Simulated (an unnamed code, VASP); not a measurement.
One calculation of PbSe, two programs

Contents of POSCAR:

```
PbSe
1.0
    4.3694504884      0.0000000000      0.0000000000
    0.0000000000      4.3694504884      0.0000000000
    0.0000000000      0.0000000000     27.3586722817
Pb Se
5 5
Direct
    0.5000000000      0.5000000000      0.2741361102
    0.0000000000      0.0000000000      0.3870680551
    0.5000000000      0.5000000000      0.5000000000
    0.0000000000      0.0000000000      0.6129319449
    0.5000000000      0.5000000000      0.7258638898
    0.0000000000      0.0000000000      0.2741361102
    0.5000000000      0.5000000000      0.3870680551
    0.0000000000      0.0000000000      0.5000000000
    0.5000000000      0.5000000000      0.6129319449
    0.0000000000      0.0000000000      0.7258638898
```

Contents of INCAR.step1:

```
SYSTEM = PbSe
PREC = Accurate
ENCUT = 520
ISMEAR = 0
SIGMA = 0.05
LREAL = .False.
LASPH = .True.
NELM = 80
LDIPOL = .True.
IDIPOL = 3
DIPOL = 0.5 0.5 0.500
NBANDS = 61
GGA = PE
ALGO = Normal
EDIFF = 1E-4
LWAVE = .True.
LCHARG = .False.
```

File INCAR.step2:

```
SYSTEM = PbSe
PREC = Accurate
ENCUT = 520
EDIFF = 1E-6
ISMEAR = 0
SIGMA = 0.05
LREAL = .False.
LASPH = .True.
NELM = 80
ALGO = Normal
ISIF = 2
LWAVE = .False.
LCHARG = .False.
LDIPOL = .True.
IDIPOL = 3
DIPOL = 0.5 0.5 0.500
METAGGA = R2SCAN
LMIXTAU = .True.
NBANDS = 61
ISTART = 1
```

KPOINTS

```
Automatic mesh
0
Gamma
  6 6 1
  0 0 0
```

Input for the unnamed code:

```yaml
crystal:
  lattice:
    - [4.3694504884, 0.0, 0.0]
    - [0.0, 4.3694504884, 0.0]
    - [0.0, 0.0, 27.3586722817]
  atoms:
    - { symbol: Pb, position: [0.5, 0.5, 0.2741361102] }
    - { symbol: Se, position: [0.0, 0.0, 0.2741361102] }
    - { symbol: Pb, position: [0.0, 0.0, 0.3870680551] }
    - { symbol: Se, position: [0.5, 0.5, 0.3870680551] }
    - { symbol: Pb, position: [0.5, 0.5, 0.5] }
    - { symbol: Se, position: [0.0, 0.0, 0.5] }
    - { symbol: Pb, position: [0.0, 0.0, 0.6129319449] }
    - { symbol: Se, position: [0.5, 0.5, 0.6129319449] }
    - { symbol: Pb, position: [0.5, 0.5, 0.7258638898] }
    - { symbol: Se, position: [0.0, 0.0, 0.7258638898] }
basis:
  ecutwfc: 500
kpoints:
  mp_grid: { grid: [6, 6, 1] }
hamiltonian:
  xc: r2scan
scf:
  occupations: { method: gaussian, width: 0.05 }
output:
  forces: true
  stress: true
  eigenvalues: true
  write_density: true
  write_potential: true
  elf: true
  volumetric_format: npy
efield:
  axis: 3
  dipole_correction: true
```

Alike in both runs: task single point; functional r2SCAN; k mesh 6 × 6 × 1; occupations gaussian, width 0.05 eV; no spin polarisation.

|  | VASP | unnamed code |
| --- | --- | --- |
| version | VASP 6.6.1 | unnamed code |
| potentials or method | VASP PAW PBE potentials, release 64 (Pb_d, Se) | scalar-relativistic, plane waves, PAW |
| plane-wave cutoff (eV) | 520 | 500 |
| valence electrons in the cell | 100 | 150 |

```tsv
	VASP	unnamed code	unnamed code less VASP
gap on the k mesh at the Fermi level (eV)	1.01	1.00	-0.003
least direct gap on the mesh (eV)	1.01	1.00	-0.003
rms of the force components (eV/Å)	0.171	0.173	+0.0017
```

VASP's potentials were made for PBE, not for r2SCAN. VASP's potentials hold 100 valence electrons a cell and the unnamed code's 150, so a difference there can come from the potentials and not from the codes. The unnamed code's warnings: xc potential rough in thin density.

Neither program's run includes spin-orbit coupling.

Cost of the runs:

- unnamed code: 73 s of wall time on 2 threads of an Intel Xeon at 2.7 GHz, started by `dft run input.yaml --threads 2 --pin off --max-ram 5120MiB --backend cpu --events-out ev --progress --plain --runs-dir out`.

Each time is that of a single run on a host shared with other jobs, which can slow it. A run may also have computed things that aren't shown. The unnamed code was a development build. These times show the scale of the cost.
